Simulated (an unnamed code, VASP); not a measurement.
## Au: VASP beside the unnamed code

```
CELL_PARAMETERS angstrom
2.94023 0.00000 0.00000
0.00000 4.15811 0.00000
0.00000 0.00000 28.23104
ATOMIC_POSITIONS crystal
Au 0.50000 0.50000 0.26948
Au 0.00000 0.00000 0.31470
Au 0.50000 0.50000 0.37123
Au 0.00000 0.00000 0.42140
Au 0.50000 0.50000 0.47453
Au 0.00000 0.00000 0.52547
Au 0.50000 0.50000 0.57860
Au 0.00000 0.00000 0.62877
Au 0.50000 0.50000 0.68530
Au 0.00000 0.00000 0.73052
```

Alike in both runs: functional PBE; k mesh 12 × 8 × 1; occupations gaussian, width 0.1 eV; no spin polarisation.

The unnamed code relaxed the structure, and its values are those at the end. VASP's run is a single point on that final structure, the one shown.

|  | VASP | unnamed code |
| --- | --- | --- |
| version | VASP 6.6.1 | unnamed code |
| potentials or method | VASP PAW PBE potentials, release 64 (Au) | scalar-relativistic, plane waves, PAW |
| plane-wave cutoff (eV) | 520 | 420 |
| valence electrons in the cell | 110 | 190 |

|  | VASP | unnamed code | unnamed code less VASP |
| --- | --- | --- | --- |
| gap on the k mesh at the Fermi level (eV) | none | none | - |
| rms of the force components (eV/Å) | 0.003 | 0.001 | -0.0021 |

A gap of «none» marks a metal or a gap that the smearing closes. With one functional, cell and mesh, what is left measures potentials, basis and numerics. VASP's potentials hold 110 valence electrons a cell and the unnamed code's 190, so a difference there can come from the potentials and not from the codes.

Spin-orbit coupling is off throughout.

Time and hardware:

- unnamed code: 6.4 min of wall time on 2 threads of an Arm Neoverse V2, started by `dft run input.yaml --threads 2 --pin off --max-ram 5120MiB --backend cpu --events-out ev --progress --plain --runs-dir out`.

Each run was timed once on a host shared with other jobs, which can slow it. The unnamed code's time covers its whole relaxation, of 4 steps. The unnamed code was a development build.
